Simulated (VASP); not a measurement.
# CaO (Fm-3m) in VASP: single point with LDA

Aim: the single point of CaO with LDA.

Everything below comes from runs of VASP 6.6.1. Logs are shortened: lines on timing, memory, paths and dates and some standing lists are left out, and cuts for length are marked.

## (1) The cell of the first run

Symmetry: Fm-3m, No. 225, cubic system. The conventional cell has a = 4.431 Å, b = 4.431 Å, c = 4.431 Å, α = 90.00°, β = 90.00°, γ = 90.00°. Within 2.9 Å of Ca (site symmetry m-3m) lie 6 O at 2.22 Å. Within 2.9 Å of O (site symmetry m-3m) lie 6 Ca at 2.22 Å.

## (2) Single point, LDA

The input, INCAR:

```
PREC     = Accurate       # precision mode
ENCUT    = 600            # plane-wave cutoff, eV
EDIFF    = 1E-6           # SCF threshold, eV
ISMEAR   = 0              # smearing method
SIGMA    = 0.02           # smearing width, eV
LREAL    = F              # projectors in reciprocal space
LASPH    = T              # aspherical terms in the spheres
NELM     = 120            # most SCF steps
ALGO     = Normal         # electronic algorithm
ISIF     = 2              # what is computed and relaxed
LWAVE    = F              # write WAVECAR
LCHARG   = F              # write CHGCAR
GGA      = CA             # functional
NBANDS   = 15             # bands
GGA_COMPAT= F
```

The input, KPOINTS:

```
regular mesh
0
Gamma
  10 10 10
```

The input, POSCAR:

```
CaO
1.0
    0.0000000000      2.2152968282      2.2152968282
    2.2152968282      0.0000000000      2.2152968282
    2.2152968282      2.2152968282      0.0000000000
Ca O
1 1
Direct
    0.0000000000      0.0000000000      0.0000000000
    0.5000000000      0.5000000000      0.5000000000
```

Potentials or basis: VASP PAW LDA potentials, release 64 (Ca_sv, O).

Started as:

```bash
$ cat potpaw_LDA.64/Ca_sv/POTCAR potpaw_LDA.64/O/POTCAR > POTCAR
$ mpirun -np 1 vasp_std > vasp.out
```

OUTCAR:

```text
PREC = Accurate
   ENCUT = 600
   EDIFF = 1E-6
   ISMEAR = 0
   LREAL = F
   LASPH = T
   NELM = 120
   ISIF = 2
   GGA = CA

 ion  position               nearest neighbor table
   1  0.000  0.000  0.000-   2 2.22   2 2.22   2 2.22   2 2.22   2 2.22   2 2.22
   2  0.500  0.500  0.500-   1 2.22   1 2.22   1 2.22   1 2.22   1 2.22   1 2.22

  LATTYP: Found a face centered cubic cell.
 ALAT       =     4.4305936564

  Lattice vectors:

 A1 = (   0.0000000000,   2.2152968282,   2.2152968282)
 A2 = (   2.2152968282,   0.0000000000,   2.2152968282)
 A3 = (   2.2152968282,   2.2152968282,   0.0000000000)

Analysis of symmetry for initial positions (statically):
=====================================================================
 Subroutine PRICEL returns:
 Original cell was already a primitive cell.

 Routine SETGRP: Setting up the symmetry group for a
 face centered cubic supercell.

 Subroutine GETGRP returns: Found 48 space group operations
 (whereof 48 operations were pure point group operations)
 out of a pool of 48 trial point group operations.

The static configuration has the point symmetry O_h .

Analysis of symmetry for dynamics (positions and initial velocities):
=====================================================================
 Subroutine PRICEL returns:
 Original cell was already a primitive cell.

 Routine SETGRP: Setting up the symmetry group for a
 face centered cubic supercell.

 Subroutine GETGRP returns: Found 48 space group operations
 (whereof 48 operations were pure point group operations)
 out of a pool of 48 trial point group operations.

The dynamic configuration has the point symmetry O_h .

 Subroutine INISYM returns: Found 48 space group operations
 (whereof 48 operations are pure point group operations),
 and found     1 'primitive' translations

----------------------------------------------------------------------------------------

                                     Primitive cell

  volume of cell :      21.7433

  direct lattice vectors                    reciprocal lattice vectors
     0.000000000  2.215296828  2.215296828    -0.225703388  0.225703388  0.225703388
     2.215296828  0.000000000  2.215296828     0.225703388 -0.225703388  0.225703388
     2.215296828  2.215296828  0.000000000     0.225703388  0.225703388 -0.225703388

  length of vectors
     3.132902819  3.132902819  3.132902819     0.390929736  0.390929736  0.390929736

  position of ions in fractional coordinates (direct lattice)
     0.000000000  0.000000000  0.000000000
     0.500000000  0.500000000  0.500000000

  ion indices of the primitive-cell ions
   primitive index   ion index
                 1           1
                 2           2

----------------------------------------------------------------------------------------

 KPOINTS: regular mesh

Automatic generation of k-mesh.
 Grid dimensions read from file:
 generate k-points for:   10   10   10

 Generating k-lattice:

  Cartesian coordinates                     Fractional coordinates (reciprocal lattice)
    -0.022570339  0.022570339  0.022570339     0.100000000  0.000000000  0.000000000
     0.022570339 -0.022570339  0.022570339     0.000000000  0.100000000  0.000000000
     0.022570339  0.022570339 -0.022570339     0.000000000  0.000000000  0.100000000

  Length of vectors
     0.039092974  0.039092974  0.039092974

  Shift w.r.t. Gamma in fractional coordinates (k-lattice)
     0.000000000  0.000000000  0.000000000

 Subroutine IBZKPT returns following result:
 ===========================================

 Found     47 irreducible k-points:

 Following reciprocal coordinates:
            Coordinates               Weight
  0.000000  0.000000  0.000000      1.000000
  0.100000  0.000000  0.000000      8.000000
  0.200000  0.000000  0.000000      8.000000
  0.300000  0.000000  0.000000      8.000000
  0.400000  0.000000  0.000000      8.000000
  0.500000  0.000000  0.000000      4.000000
[... 16 lines left out ...]
  0.300000  0.300000  0.000000      6.000000
  0.400000  0.300000  0.000000     24.000000
 [... further k-points ...]
   k-points           NKPTS =     47   k-points in BZ     NKDIM =     47   number of bands    NBANDS=     15
   number of dos      NEDOS =    301   number of ions     NIONS =      2
   total plane-waves  NPLWV =  21952
   dimension x,y,z NGX =    28 NGY =   28 NGZ =   28
   dimension x,y,z NGXF=    56 NGYF=   56 NGZF=   56
   ions per type =               1   1
   NGX,Y,Z   is equivalent  to a cutoff of  14.86, 14.86, 14.86 a.u.
   NGXF,Y,Z  is equivalent  to a cutoff of  29.72, 29.72, 29.72 a.u.
 SYSTEM =  unknown system
   PREC   = accura    normal or accurate (medium, high low for compatibility)
   ISTART =      0    job   : 0-new  1-cont  2-samecut
   ICHARG =      2    charge: 1-file 2-atom 10-const
   ISPIN  =      1    spin polarized calculation?
   LNONCOLLINEAR =      F non collinear calculations
   LSORBIT =      F    spin-orbit coupling
   LASPH  =      T    aspherical Exc in radial PAW
   ENCUT  =  600.0 eV  44.10 Ry    6.64 a.u.   6.26  6.26  6.26*2*pi/ulx,y,z
   NELM   =    120;   NELMIN=  2; NELMDL= -5     # of ELM steps
   EDIFF  = 0.1E-05   stopping-criterion for ELM
   LREAL  =      F    real-space projection
   EDIFFG = 0.1E-04   stopping-criterion for IOM
   NSW    =      0    number of steps for IOM
   IBRION =     -1    ionic relax: 0-MD 1-quasi-New 2-CG
   NFREE  =      0    steps in history (QN), initial steepest desc. (CG)
   ISIF   =      2    stress and relaxation
   ISYM   =      2    0-nonsym 1-usesym 2-fastsym
   POTIM  = 0.5000    time-step for ionic-motion
   TEBEG  =    0.0;   TEEND  =   0.0 temperature during run
   PSTRESS=    0.0 pullay stress
   NELECT =      16.0000    total number of electrons
   NUPDOWN=      -1.0000    fix difference up-down
   EMIN   =  10.00;   EMAX   =-10.00  energy-range for DOS
   EFERMI =   0.00;   METHOD = LEGACY
   ISMEAR =     0;   SIGMA  =   0.02  broadening in eV -4-tet -1-fermi 0-gaus
   EFERMI_NEDOS =   21; number of points for ismear=-14 and -15
   IALGO  =     38    algorithm
   IMIX   =      4    mixing-type and parameters
     AMIX     =   0.40;   BMIX     =  1.00
     AMIX_MAG =   1.60;   BMIX_MAG =  1.00
  volume/ion in A,a.u.               =      10.87        73.37
  Fermi-wavevector in a.u.,A,eV,Ry     =   1.477995  2.793005 29.721499  2.184469
  Thomas-Fermi vector in A             =   2.592330
   LORBIT       =      0    0 simple, 1 ext, 2 COOP (PROOUT), +10 PAW based schemes
   GGA     = CA    functional components
   LHFCALC =     F    Hartree Fock is set to
   AEXX    =    0.0000 exact exchange contribution
   IVDW    =     0    specifies the selected vdW correction
   LEPSILON=     F    determine dielectric tensor
   LRPA    =     F    only Hartree local field effects (RPA)
 non-spin polarized calculation
 Gauss-broadening in eV      SIGMA  =   0.02
  energy-cutoff  :      600.00
  volume of cell :       21.74
 maximum number of plane-waves:       745
 NGX is ok and might be reduce to    28

 number of electron      15.9999999 magnetization

 Free energy of the ion-electron system (eV)
  ---------------------------------------------------
  ext. energy  EPLUGINS =         0.00000000
  ---------------------------------------------------
  free energy    TOTEN  =       -13.77641662 eV

  energy without entropy =      -13.77641662  energy(sigma->0) =      -13.77641662

 E-fermi :   3.8690     XC(G=0): -12.2803

 val. band max:        3.6462319689   @ k =   0.0000   0.0000   0.0000
 cond. band min:       6.8212363150   @ k =   0.5000   0.5000   0.0000
 fundamental gap:      3.1750043461
 Fermi energy:         3.8690351011

 k-point     1 :       0.0000    0.0000    0.0000
  band No.  band energies     occupation
      1     -32.6250      2.00000
      2     -13.3494      2.00000
      3     -13.3494      2.00000
      4     -13.3494      2.00000
      5     -12.0294      2.00000
      6       3.6462      2.00000
      7       3.6462      2.00000
      8       3.6462      2.00000
      9      10.2248      0.00000
     10      10.2248      0.00000
     11      10.2248      0.00000
     12      10.4864      0.00000
     13      12.2780      0.00000
     14      12.2780      0.00000
     15      19.8830      0.00000

 k-point     2 :       0.1000    0.0000    0.0000
  band No.  band energies     occupation
      1     -32.5953      2.00000
      2     -13.8826      2.00000
      3     -13.3590      2.00000
      4     -13.3590      2.00000
      5     -11.5088      2.00000
      6       3.2218      2.00000
      7       3.4208      2.00000
      8       3.4208      2.00000
      9      10.1919      0.00000
     10      10.4612      0.00000
     11      10.4612      0.00000
     12      10.9815      0.00000
     13      12.6482      0.00000
     14      12.6482      0.00000
     15      20.5047      0.00000

 k-point     3 :       0.2000    0.0000    0.0000
  band No.  band energies     occupation
      1     -32.5167      2.00000
      2     -14.7085      2.00000
      3     -13.3837      2.00000
      4     -13.3837      2.00000
      5     -10.7141      2.00000
      6       2.2703      2.00000
      7       2.8968      2.00000
      8       2.8968      2.00000
      9      10.2640      0.00000
     10      11.1165      0.00000
     11      11.1165      0.00000
     12      12.1307      0.00000
     13      13.5876      0.00000
     14      13.5876      0.00000
     15      21.7274      0.00000
[... 343 lines left out ...]
 k-point    23 :       0.3000    0.3000    0.0000
  band No.  band energies     occupation
      1     -32.3548      2.00000
      2     -14.9148      2.00000
      3     -13.6982      2.00000
      4     -13.6982      2.00000
      5     -10.8893      2.00000
      6       1.5793      2.00000
      7       3.3303      2.00000
      8       3.3303      2.00000
      9       7.7137      0.00000
     10      12.6916      0.00000
     11      13.2864      0.00000
     12      13.5456      0.00000
     13      13.5456      0.00000
     14      16.3456      0.00000
     15      24.4155      0.00000

 k-point    24 :       0.4000    0.3000    0.0000
  band No.  band energies     occupation
      1     -32.2923      2.00000
      2     -15.0202      2.00000
      3     -13.8232      2.00000
      4     -13.7485      2.00000
      5     -11.0030      2.00000
      6       1.8215      2.00000
      7       3.0623      2.00000
      8       3.1808      2.00000
      9       7.7142      0.00000
     10      13.2400      0.00000
     11      13.7855      0.00000
     12      14.0478      0.00000
     13      14.1278      0.00000
     14      16.7851      0.00000
     15      22.6165      0.00000

 [... further k-points ...]

------------------------ aborting loop because EDIFF is reached ----------------------------------------

  FORCE on cell =-STRESS in cart. coord.  units (eV):
  Direction    XX          YY          ZZ          XY          YZ          ZX
  --------------------------------------------------------------------------------------
  -------------------------------------------------------------------------------------
  Total        5.0039966      5.0039966      5.0039966      0.0000000      0.0000000     -0.0000000
  in kB      368.7243496    368.7243496    368.7243496      0.0000000      0.0000000     -0.0000000
  external PRESSURE =     368.7243496 kB  Pullay stress =       0.0000000 kB

 VOLUME and BASIS-vectors are now :
 -----------------------------------------------------------------------------
  energy-cutoff  :      600.00
  volume of cell :       21.74
      direct lattice vectors                 reciprocal lattice vectors
     0.000000000  2.215296828  2.215296828    -0.225703388  0.225703388  0.225703388
     2.215296828  0.000000000  2.215296828     0.225703388 -0.225703388  0.225703388
     2.215296828  2.215296828  0.000000000     0.225703388  0.225703388 -0.225703388

 POSITION                                       TOTAL-FORCE (eV/Angst)
 -----------------------------------------------------------------------------------
      0.00000      0.00000      0.00000         0.000000      0.000000     -0.000000
      2.21530      2.21530      2.21530        -0.000000     -0.000000      0.000000
 -----------------------------------------------------------------------------------
    total drift:                                0.000000      0.000000      0.000000

  FREE ENERGIE OF THE ION-ELECTRON SYSTEM (eV)
  ---------------------------------------------------
  free  energy   TOTEN  =       -13.7764166168 eV

  energy  without entropy=      -13.7764166168  energy(sigma->0) =      -13.77641662
```

It took 26 s on 1 thread of Intel Xeon (Emerald Rapids), shared host; peak memory 0.16 GiB.

Results:

```yaml
Free_energy: -13.7764 eV
Pressure: 36.9 GPa
Band_gap_on_the_k_mesh: 3.17 eV (least direct gap 3.42 eV)
```

Levels at points of the mesh, in eV from the valence-band top:
| k point | band 6 | band 7 | band 8 | band 9 | band 10 | band 11 |
| --- | --- | --- | --- | --- | --- | --- |
| (0.00, 0.00, 0.00) | 0.00 | 0.00 | 0.00 | 6.58 | 6.58 | 6.58 |
| (0.50, 0.00, 0.00) | -3.35 | -1.84 | -1.84 | 8.10 | 9.64 | 9.64 |
| (0.50, 0.50, 0.00) | -0.99 | -0.25 | -0.25 | 3.18 | 10.02 | 10.27 |

Caveat: the cell stands under pressure.
